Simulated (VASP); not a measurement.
Write the native input for VASP 6.6.1 that does the following.

- Task: single point
- Functional: PBEsol
- Potentials or basis: VASP PAW PBE potentials, release 64 (Bi_d, As)
- Cutoff: 500 eV
- k mesh: 10 × 10 × 10
- Occupations: fermi-dirac, width 0.1 eV
- Spin: no spin polarisation
- Dipole correction: no
- Further INCAR settings: ALGO = Normal; EDIFF = 1e-06; NBANDS = 17

The structure of BiAs lies in POSCAR:

```
BiAs
1.0
    0.0000000000      2.9712418766      2.9712418766
    2.9712418766      0.0000000000      2.9712418766
    2.9712418766      2.9712418766      0.0000000000
Bi As
1 1
Direct
    0.0000000000      0.0000000000      0.0000000000
    0.5000000000      0.5000000000      0.5000000000
```

One way to write it, as run:

INCAR

```
SYSTEM = BiAs
PREC = Accurate
ENCUT = 500
EDIFF = 1E-6
ISMEAR = -1
SIGMA = 0.1
LREAL = .False.
LASPH = .True.
NELM = 120
ALGO = Normal
ISIF = 2
LWAVE = .False.
LCHARG = .False.
GGA = PS
NBANDS = 17
GGA_COMPAT = .False.
```

KPOINTS

```
regular mesh
0
Gamma
  10 10 10
  0 0 0
```

Potentials or basis: VASP PAW PBE potentials, release 64 (Bi_d, As).

Launch:

```sh
$ cat potpaw_PBE.64/Bi_d/POTCAR potpaw_PBE.64/As/POTCAR > POTCAR
$ mpirun -np 1 vasp_std > vasp.out
```

It gave:

```json
{
 "Pressure": "0.0 GPa",
 "Band gap on the k mesh": "0.09 eV (least direct gap 0.23 eV)"
}
```

Caveat: the PAW data sets were made with another functional, which shifts forces and pressure a little; spin-orbit coupling is left out, which moves the levels of the heavy elements.

It took 28 s on 1 thread of Intel Xeon 8481C (shared host), peak memory 0.2 GiB.
